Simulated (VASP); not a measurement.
# AgO (I-4m2) in VASP: notebook

Runs on AgO. Level: PBEsol. Tasks: single point.

Everything below comes from runs of VASP 6.6.1. Logs are shortened: lines on timing, memory, paths and dates and some standing lists are left out, and cuts for length are marked.

## (1) The cell of the first run

The structure is tetragonal, space group I-4m2 (No. 119). The conventional cell has a = 2.975 Å, b = 2.975 Å, c = 6.311 Å, α = 90.00°, β = 90.00°, γ = 90.00°. Within 3.0 Å of Ag (site symmetry -4m2) lie 4 O at 2.17 Å and 4 Ag at 2.97 Å. O (site symmetry -4m2) has 4 Ag at 2.17 Å and 4 O at 2.97 Å within 3.0 Å.

## (2) Single point, PBEsol

Input file INCAR:

```
SYSTEM = AgO
PREC = Accurate
ENCUT = 520
EDIFF = 1E-6
ISMEAR = 0
SIGMA = 0.15
LREAL = .FALSE.
LASPH = .TRUE.
NELM = 100
ALGO = Normal
ISIF = 2
LWAVE = .FALSE.
LCHARG = .FALSE.
GGA = PS
NBANDS = 16
```

Input file KPOINTS:

```
regular mesh
0
G
  18 18 18
  0 0 0
```

Input file POSCAR:

```
AgO
1.0
    0.0000000000      2.1035817591      3.1553726386
    2.1035817591      0.0000000000      3.1553726386
    2.1035817591      2.1035817591      0.0000000000
Ag O
1 1
Direct
    0.0000000000      0.0000000000      0.0000000000
    0.7500000000      0.7500000000      0.7500000000
```

Potentials or basis: VASP PAW PBE potentials, release 64 (Ag, O).

Started as:

```sh
> cat potpaw_PBE.64/Ag/POTCAR potpaw_PBE.64/O/POTCAR > POTCAR
> mpirun -np 1 vasp_std > vasp.out
```

OUTCAR:

```text
SYSTEM = AgO
   PREC = Accurate
   ENCUT = 520
   EDIFF = 1E-6
   ISMEAR = 0
   LREAL = .FALSE.
   LASPH = .TRUE.
   NELM = 100
   ISIF = 2
   GGA = PS

 ion  position               nearest neighbor table
   1  0.000  0.000  0.000-   2 2.17   2 2.17   2 2.17   2 2.17
   2  0.750  0.750  0.750-   1 2.17   1 2.17   1 2.17   1 2.17

  LATTYP: Found a body centered tetragonal cell.
 ALAT       =     2.9749138533
 C/A-ratio  =     2.1213203435

  Lattice vectors:

 A1 = (  -2.1035817591,   0.0000000000,   3.1553726386)
 A2 = (   2.1035817591,   0.0000000000,   3.1553726386)
 A3 = (   0.0000000000,   2.1035817591,  -3.1553726386)

Analysis of symmetry for initial positions (statically):
=====================================================================
 Subroutine PRICEL returns:
 Original cell was already a primitive cell.

 Routine SETGRP: Setting up the symmetry group for a
 body centered tetragonal supercell.

 Subroutine GETGRP returns: Found  8 space group operations
 (whereof  8 operations were pure point group operations)
 out of a pool of 16 trial point group operations.

The static configuration has the point symmetry D_2d.

Analysis of symmetry for dynamics (positions and initial velocities):
=====================================================================
 Subroutine PRICEL returns:
 Original cell was already a primitive cell.

 Routine SETGRP: Setting up the symmetry group for a
 body centered tetragonal supercell.

 Subroutine GETGRP returns: Found  8 space group operations
 (whereof  8 operations were pure point group operations)
 out of a pool of 16 trial point group operations.

The dynamic configuration has the point symmetry D_2d.

 Subroutine INISYM returns: Found  8 space group operations
 (whereof  8 operations are pure point group operations),
 and found     1 'primitive' translations

----------------------------------------------------------------------------------------

                                     Primitive cell

  volume of cell :      27.9254

  direct lattice vectors                    reciprocal lattice vectors
     0.000000000  2.103581759  3.155372639    -0.237689834  0.237689834  0.158459890
     2.103581759  0.000000000  3.155372639     0.237689834 -0.237689834  0.158459890
     2.103581759  2.103581759  0.000000000     0.237689834  0.237689834 -0.158459890

  length of vectors
     3.792285947  3.792285947  2.974913853     0.371621382  0.371621382  0.371621382

  position of ions in fractional coordinates (direct lattice)
     0.000000000  0.000000000  0.000000000
     0.750000000  0.750000000  0.750000000

  ion indices of the primitive-cell ions
   primitive index   ion index
                 1           1
                 2           2

----------------------------------------------------------------------------------------

 KPOINTS: regular mesh

Automatic generation of k-mesh.
 Grid dimensions read from file:
 generate k-points for:   18   18   18

 Generating k-lattice:

  Cartesian coordinates                     Fractional coordinates (reciprocal lattice)
    -0.013204991  0.013204991  0.008803327     0.055555556  0.000000000  0.000000000
     0.013204991 -0.013204991  0.008803327     0.000000000  0.055555556  0.000000000
     0.013204991  0.013204991 -0.008803327    -0.000000000 -0.000000000  0.055555556

  Length of vectors
     0.020645632  0.020645632  0.020645632

  Shift w.r.t. Gamma in fractional coordinates (k-lattice)
     0.000000000  0.000000000  0.000000000

 Subroutine IBZKPT returns following result:
 ===========================================

 Found    480 irreducible k-points:

 Following reciprocal coordinates:
            Coordinates               Weight
  0.000000  0.000000  0.000000      1.000000
  0.055556  0.000000  0.000000      8.000000
  0.111111  0.000000  0.000000      8.000000
  0.166667  0.000000  0.000000      8.000000
  0.222222  0.000000  0.000000      8.000000
  0.277778  0.000000  0.000000      8.000000
[... 16 lines left out ...]
 -0.277778  0.055556  0.000000      8.000000
 -0.222222  0.055556  0.000000      8.000000
 [... further k-points ...]
   k-points           NKPTS =    480   k-points in BZ     NKDIM =    480   number of bands    NBANDS=     16
   number of dos      NEDOS =    301   number of ions     NIONS =      2
   total plane-waves  NPLWV =  18816
   dimension x,y,z NGX =    28 NGY =   28 NGZ =   24
   dimension x,y,z NGXF=    56 NGYF=   56 NGZF=   48
   ions per type =               1   1
   NGX,Y,Z   is equivalent  to a cutoff of  12.27, 12.27, 13.41 a.u.
   NGXF,Y,Z  is equivalent  to a cutoff of  24.55, 24.55, 26.82 a.u.
 SYSTEM =  AgO
   PREC   = accura    normal or accurate (medium, high low for compatibility)
   ISTART =      0    job   : 0-new  1-cont  2-samecut
   ICHARG =      2    charge: 1-file 2-atom 10-const
   ISPIN  =      1    spin polarized calculation?
   LNONCOLLINEAR =      F non collinear calculations
   LSORBIT =      F    spin-orbit coupling
   LASPH  =      T    aspherical Exc in radial PAW
   ENCUT  =  520.0 eV  38.22 Ry    6.18 a.u.   7.05  7.05  5.53*2*pi/ulx,y,z
   NELM   =    100;   NELMIN=  2; NELMDL= -5     # of ELM steps
   EDIFF  = 0.1E-05   stopping-criterion for ELM
   LREAL  =      F    real-space projection
   EDIFFG = 0.1E-04   stopping-criterion for IOM
   NSW    =      0    number of steps for IOM
   IBRION =     -1    ionic relax: 0-MD 1-quasi-New 2-CG
   NFREE  =      0    steps in history (QN), initial steepest desc. (CG)
   ISIF   =      2    stress and relaxation
   ISYM   =      2    0-nonsym 1-usesym 2-fastsym
   POTIM  = 0.5000    time-step for ionic-motion
   TEBEG  =    0.0;   TEEND  =   0.0 temperature during run
   PSTRESS=    0.0 pullay stress
   NELECT =      17.0000    total number of electrons
   NUPDOWN=      -1.0000    fix difference up-down
   EMIN   =  10.00;   EMAX   =-10.00  energy-range for DOS
   EFERMI =   0.00;   METHOD = LEGACY
   ISMEAR =     0;   SIGMA  =   0.15  broadening in eV -4-tet -1-fermi 0-gaus
   EFERMI_NEDOS =   21; number of points for ismear=-14 and -15
   IALGO  =     38    algorithm
   IMIX   =      4    mixing-type and parameters
     AMIX     =   0.40;   BMIX     =  1.00
     AMIX_MAG =   1.60;   BMIX_MAG =  1.00
  volume/ion in A,a.u.               =      13.96        94.22
  Fermi-wavevector in a.u.,A,eV,Ry     =   1.387473  2.621944 26.192336  1.925082
  Thomas-Fermi vector in A             =   2.511691
   LORBIT       =      0    0 simple, 1 ext, 2 COOP (PROOUT), +10 PAW based schemes
   GGA     = PS    functional components
   LHFCALC =     F    Hartree Fock is set to
   AEXX    =    0.0000 exact exchange contribution
   IVDW    =     0    specifies the selected vdW correction
   LEPSILON=     F    determine dielectric tensor
   LRPA    =     F    only Hartree local field effects (RPA)
 non-spin polarized calculation
 Gauss-broadening in eV      SIGMA  =   0.15
  energy-cutoff  :      520.00
  volume of cell :       27.93
 maximum number of plane-waves:       773
   NGX = 15   NGY = 15   NGZ = 11

 number of electron      16.9999998 magnetization

 Free energy of the ion-electron system (eV)
  ---------------------------------------------------
  ext. energy  EPLUGINS =         0.00000000
  ---------------------------------------------------
  free energy    TOTEN  =        -8.06541425 eV

  energy without entropy =       -8.03621434  energy(sigma->0) =       -8.05081430

 E-fermi :   4.4700     XC(G=0): -11.4009

 val. band max:        4.4692126499   @ k =   0.3333   0.0000   0.0556
 cond. band min:       4.4707521840   @ k =  -0.2778   0.0000   0.2778
 fundamental gap:      0.0015395341
 Fermi energy:         4.4699778968

 k-point     1 :       0.0000    0.0000    0.0000
  band No.  band energies     occupation
      1     -13.3355      2.00000
      2      -1.3474      2.00000
      3      -0.2002      2.00000
      4      -0.2002      2.00000
      5       0.3840      2.00000
      6       1.8940      2.00000
[... 8 lines left out ...]
     15      20.0046      0.00000
     16      25.9478      0.00000

 k-point     2 :       0.0556    0.0000    0.0000
  band No.  band energies     occupation
      1     -13.3203      2.00000
      2      -1.3396      2.00000
      3      -0.2405      2.00000
      4      -0.1826      2.00000
      5       0.4099      2.00000
      6       1.8745      2.00000
[... 8 lines left out ...]
     15      20.3883      0.00000
     16      26.2387      0.00000

 k-point     3 :       0.1111    0.0000    0.0000
  band No.  band energies     occupation
      1     -13.2765      2.00000
      2      -1.3225      2.00000
      3      -0.3409      2.00000
      4      -0.1317      2.00000
      5       0.4912      2.00000
      6       1.8195      2.00000
[... 8 lines left out ...]
     15      21.0356      0.00000
     16      26.5224      0.00000

 k-point     4 :       0.1667    0.0000    0.0000
  band No.  band energies     occupation
      1     -13.2093      2.00000
      2      -1.3107      2.00000
      3      -0.4544      2.00000
      4      -0.0527      2.00000
      5       0.6325      2.00000
      6       1.7384      2.00000
[... 8 lines left out ...]
     15      21.7478      0.00000
     16      26.2207      0.00000
[... 324 lines left out ...]
 k-point    22 :      -0.3333    0.0556    0.0000
  band No.  band energies     occupation
      1     -12.9059      2.00000
      2      -1.3661      2.00000
      3      -0.6370      2.00000
      4       0.2748      2.00000
      5       1.2395      2.00000
      6       1.4163      2.00000
[... 8 lines left out ...]
     15      23.8622      0.00000
     16      25.5726      0.00000

 k-point    23 :      -0.2778    0.0556    0.0000
  band No.  band energies     occupation
      1     -12.9787      2.00000
      2      -1.3913      2.00000
      3      -0.6343      2.00000
      4       0.1861      2.00000
      5       1.2528      2.00000
      6       1.4661      2.00000
[... 8 lines left out ...]
     15      23.1967      0.00000
     16      25.3862      0.00000

 k-point    24 :      -0.2222    0.0556    0.0000
  band No.  band energies     occupation
      1     -13.0634      2.00000
      2      -1.3695      2.00000
      3      -0.6234      2.00000
      4       0.0854      2.00000
      5       1.0656      2.00000
      6       1.5436      2.00000
[... 8 lines left out ...]
     15      22.3680      0.00000
     16      25.5632      0.00000

 [... further k-points ...]

------------------------ aborting loop because EDIFF is reached ----------------------------------------

  FORCE on cell =-STRESS in cart. coord.  units (eV):
  Direction    XX          YY          ZZ          XY          YZ          ZX
  --------------------------------------------------------------------------------------
  -------------------------------------------------------------------------------------
  Total        0.0948934      0.0948934     -1.1580029      0.0000000     -0.0000000      0.0000000
  in kB        5.4443655      5.4443655    -66.4386457      0.0000000     -0.0000000      0.0000000
  external PRESSURE =     -18.5166382 kB  Pullay stress =       0.0000000 kB

 VOLUME and BASIS-vectors are now :
 -----------------------------------------------------------------------------
  energy-cutoff  :      520.00
  volume of cell :       27.93
      direct lattice vectors                 reciprocal lattice vectors
     0.000000000  2.103581759  3.155372639    -0.237689834  0.237689834  0.158459890
     2.103581759  0.000000000  3.155372639     0.237689834 -0.237689834  0.158459890
     2.103581759  2.103581759  0.000000000     0.237689834  0.237689834 -0.158459890

 POSITION                                       TOTAL-FORCE (eV/Angst)
 -----------------------------------------------------------------------------------
      0.00000      0.00000      0.00000        -0.000000     -0.000000      0.000000
      3.15537      3.15537      4.73306         0.000000      0.000000     -0.000000
 -----------------------------------------------------------------------------------
    total drift:                                0.000000      0.000000      0.000003

  FREE ENERGIE OF THE ION-ELECTRON SYSTEM (eV)
  ---------------------------------------------------
  free  energy   TOTEN  =        -8.0654142539 eV

  energy  without entropy=       -8.0362143413  energy(sigma->0) =       -8.05081430
```

It took 2.3 min on 1 thread of Intel Xeon Platinum 8488C (Sapphire Rapids), shared host; peak memory 0.32 GiB.

Results:

```
Free energy            : -8.0654 eV
Pressure               : -1.9 GPa
Band gap on the k mesh : zero (an odd number of electrons rules out a gap without spin polarisation)
```

Stress tensor (GPa, compression positive):
```
 0.54  0.00  0.00
 0.00  0.54  0.00
 0.00  0.00 -6.64
```

Levels at points of the mesh, in eV from the Fermi level:
| k point | band 5 | band 6 | band 7 | band 8 | band 9 | band 10 | band 11 | band 12 | band 13 | band 14 |
| --- | --- | --- | --- | --- | --- | --- | --- | --- | --- | --- |
| (0.00, 0.00, 0.00) | -4.09 | -2.58 | -0.99 | 0.53 | 0.77 | 0.77 | 14.49 | 14.99 | 15.34 | 15.34 |
| (0.50, 0.00, 0.00) | -3.68 | -3.06 | -1.81 | -0.41 | 0.03 | 4.81 | 7.24 | 13.04 | 14.62 | 18.24 |
| (0.50, 0.50, 0.00) | -3.41 | -3.35 | -2.54 | -1.19 | -1.19 | 5.59 | 6.55 | 15.47 | 16.44 | 16.44 |
| (0.50, 0.00, 0.50) | -3.35 | -3.11 | -1.81 | -0.61 | -0.50 | 6.30 | 10.43 | 10.63 | 12.23 | 15.52 |

Caveat: the stress differs along the axes, from -7 to 1 GPa; the PAW data sets were made with another functional, which shifts forces and pressure a little; an odd number of electrons without spin polarisation forces a metal; a magnetic or distorted state may lie lower.

## (3) Single point, PBEsol

Input file INCAR:

```
ALGO     = Normal         # electronic algorithm
EDIFF    = 1E-6           # SCF threshold, eV
ENCUT    = 520            # plane-wave cutoff, eV
GGA      = PS             # functional
ISIF     = 2              # what is computed and relaxed
ISMEAR   = 0              # smearing method
LASPH    = True           # aspherical terms in the spheres
LCHARG   = False          # write CHGCAR
LREAL    = False          # projectors in reciprocal space
LWAVE    = False          # write WAVECAR
NBANDS   = 16             # bands
NELM     = 80             # most SCF steps
PREC     = Accurate       # precision mode
SIGMA    = 0.15           # smearing width, eV
```

Input file KPOINTS:

```
k-points
0
Gamma
  18 18 18
```

Input file POSCAR:

```
AgO
1.0
    0.0000000000      2.4409904009      2.3433507849
    2.4409904009      0.0000000000      2.3433507849
    2.4409904009      2.4409904009      0.0000000000
Ag O
1 1
Direct
    0.0000000000      0.0000000000      0.0000000000
    0.7500000000      0.7500000000      0.7500000000
```

Potentials or basis: VASP PAW PBE potentials, release 64 (Ag, O).

Started as:

```sh
> cat potpaw_PBE.64/Ag/POTCAR potpaw_PBE.64/O/POTCAR > POTCAR
> mpirun -np 1 vasp_std > vasp.out
```

OUTCAR:

```text
EDIFF = 1E-6
   ENCUT = 520
   GGA = PS
   ISIF = 2
   ISMEAR = 0
   LASPH = True
   LREAL = False
   NELM = 80
   PREC = Accurate

 ion  position               nearest neighbor table
   1  0.000  0.000  0.000-   2 2.09   2 2.09   2 2.09   2 2.09
   2  0.750  0.750  0.750-   1 2.09   1 2.09   1 2.09   1 2.09

  LATTYP: Found a body centered tetragonal cell.
 ALAT       =     3.4520817306
 C/A-ratio  =     1.3576450199

  Lattice vectors:

 A1 = (   0.0000000000,  -2.4409904009,  -2.3433507849)
 A2 = (   0.0000000000,   2.4409904009,  -2.3433507849)
 A3 = (   2.4409904009,   0.0000000000,   2.3433507849)

Analysis of symmetry for initial positions (statically):
=====================================================================
 Subroutine PRICEL returns:
 Original cell was already a primitive cell.

 Routine SETGRP: Setting up the symmetry group for a
 body centered tetragonal supercell.

 Subroutine GETGRP returns: Found  8 space group operations
 (whereof  8 operations were pure point group operations)
 out of a pool of 16 trial point group operations.

The static configuration has the point symmetry D_2d.

[... 162 lines left out ...]

 val. band max:        4.8202536965   @ k =   0.2778   0.2222   0.0000
 cond. band min:       4.8217503280   @ k =  -0.0556   0.1111   0.0556
 fundamental gap:      0.0014966315
 Fermi energy:         4.8207334952

 k-point     1 :       0.0000    0.0000    0.0000
  band No.  band energies     occupation
      1     -13.5669      2.00000
      2      -1.2751      2.00000
      3      -1.2751      2.00000
      4      -1.2108      2.00000
      5       1.4760      2.00000
      6       1.6067      2.00000
[... 433 lines left out ...]
      3      -1.0662      2.00000
      4      -0.9462      2.00000
      5       1.4295      2.00000
      6       1.6056      2.00000
[... 8 lines left out ...]
     15      22.8037      0.00000
     16      24.8712      0.00000

 [... further k-points ...]

------------------------ aborting loop because EDIFF is reached ----------------------------------------

  FORCE on cell =-STRESS in cart. coord.  units (eV):
  Direction    XX          YY          ZZ          XY          YZ          ZX
  --------------------------------------------------------------------------------------
  -------------------------------------------------------------------------------------
  Total        1.9190083      1.9190083      1.7093405      0.0000000      0.0000000      0.0000000
  in kB      110.1001711    110.1001711     98.0708014      0.0000000      0.0000000      0.0000000
  external PRESSURE =     106.0903812 kB  Pullay stress =       0.0000000 kB

 VOLUME and BASIS-vectors are now :
 -----------------------------------------------------------------------------
  energy-cutoff  :      520.00
  volume of cell :       27.93
      direct lattice vectors                 reciprocal lattice vectors
     0.000000000  2.440990401  2.343350785    -0.204834890  0.204834890  0.213369677
     2.440990401  0.000000000  2.343350785     0.204834890 -0.204834890  0.213369677
     2.440990401  2.440990401  0.000000000     0.204834890  0.204834890 -0.213369677

 POSITION                                       TOTAL-FORCE (eV/Angst)
 -----------------------------------------------------------------------------------
      0.00000      0.00000      0.00000         0.000000      0.000000      0.000000
      3.66149      3.66149      3.51503        -0.000000     -0.000000     -0.000000
 -----------------------------------------------------------------------------------
    total drift:                               -0.000001     -0.000001      0.000001

  FREE ENERGIE OF THE ION-ELECTRON SYSTEM (eV)
  ---------------------------------------------------
  free  energy   TOTEN  =        -8.0184748272 eV

  energy  without entropy=       -7.9943717849  energy(sigma->0) =       -8.00642331
```

It took 2.9 min on 1 thread of Intel Xeon Platinum 8488C (Sapphire Rapids), shared host; peak memory 0.33 GiB.

Results:

```
Free energy            : -8.0185 eV
Pressure               : 10.6 GPa
Band gap on the k mesh : zero (an odd number of electrons rules out a gap without spin polarisation)
```

Stress tensor (GPa, compression positive):
```
11.01  0.00  0.00
 0.00 11.01  0.00
 0.00  0.00  9.81
```

Levels at points of the mesh, in eV from the Fermi level:
| k point | band 7 | band 8 | band 9 | band 10 | band 11 | band 12 |
| --- | --- | --- | --- | --- | --- | --- |
| (0.00, 0.00, 0.00) | 0.18 | 0.86 | 0.86 | 0.97 | 14.04 | 14.04 |
| (0.50, 0.00, 0.00) | -2.84 | -0.07 | -0.03 | 5.42 | 6.93 | 13.64 |
| (0.50, 0.50, 0.00) | -1.74 | -1.46 | -1.46 | 6.01 | 9.54 | 11.17 |
| (0.50, 0.00, 0.50) | -1.95 | -1.56 | -1.34 | 5.99 | 8.90 | 11.67 |

Caveat: the cell stands under pressure; the PAW data sets were made with another functional, which shifts forces and pressure a little; an odd number of electrons without spin polarisation forces a metal; a magnetic or distorted state may lie lower.
